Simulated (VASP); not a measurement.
Here is a VASP 6.6.1 calculation.

Contents of POSCAR:

```
Cr
1.0
   -1.4000000000      1.4000000000      1.4000000000
    1.4000000000     -1.4000000000      1.4000000000
    1.4000000000      1.4000000000     -1.4000000000
Cr
1
Direct
    0.0000000000      0.0000000000      0.0000000000
```

Contents of INCAR.step1:

```
SYSTEM = Cr
PREC = Accurate
ENCUT = 550
ISMEAR = 0
SIGMA = 0.1
LREAL = .FALSE.
LASPH = .TRUE.
NELM = 120
GGA = PE
ALGO = Normal
EDIFF = 1E-5
LWAVE = .TRUE.
LCHARG = .FALSE.
GGA_COMPAT = .FALSE.
IBRION = 2
ISIF = 3
EDIFFG = -0.005
NELMIN = 4
NSW = 100
```

File INCAR.step2:

```
SYSTEM = Cr
PREC = Accurate
ENCUT = 550
EDIFF = 1E-7
ISMEAR = 0
SIGMA = 0.1
LREAL = .FALSE.
LASPH = .TRUE.
NELM = 120
ALGO = Normal
ISIF = 3
LWAVE = .FALSE.
LCHARG = .FALSE.
METAGGA = R2SCAN
LMIXTAU = .TRUE.
LUSE_VDW = .TRUE.
IVDW_NL = 2
BPARAM = 11.95
CPARAM = 0.0093
IBRION = 2
NSW = 100
EDIFFG = -0.05
ISTART = 1
GGA_COMPAT = .FALSE.
NELMIN = 4
```

The input KPOINTS:

```
regular mesh
0
G
  10 10 10
  0 0 0
```

Potentials or basis: VASP PAW PBE potentials, release 64 (Cr_pv).

Run with:

```console
$ cat potpaw_PBE.64/Cr_pv/POTCAR > POTCAR
$ cp INCAR.step1 INCAR
$ mpirun -np 1 vasp_std > vasp.out
$ cp INCAR.step2 INCAR
$ mpirun -np 1 vasp_std > vasp.out
```

**Question.** Predict the band gap on the k mesh.

**Answer.** Zero (bands 6 and 7 overlap by 3.56 eV).

**Question.** Estimate the relaxed cell.

**Answer.** a = 2.449 Å, b = 2.449 Å, c = 2.449 Å, α = 109.47°, β = 109.47°, γ = 109.47°.

Final structure:
```
Cr
1.0
    -1.41413    1.41413    1.41413
     1.41413   -1.41413    1.41413
     1.41413    1.41413   -1.41413
Cr
1
Direct
  0.00000 0.00000 0.00000
```

Caveat: the run has no spin polarisation. Spin polarisation is off, so any magnetic state and its effect on volume and gap are missing.

Timing: the VASP run behind this took 3.5 min (wall time) on one MPI rank of Intel Xeon (Emerald Rapids). The host was shared, so the time is rough.
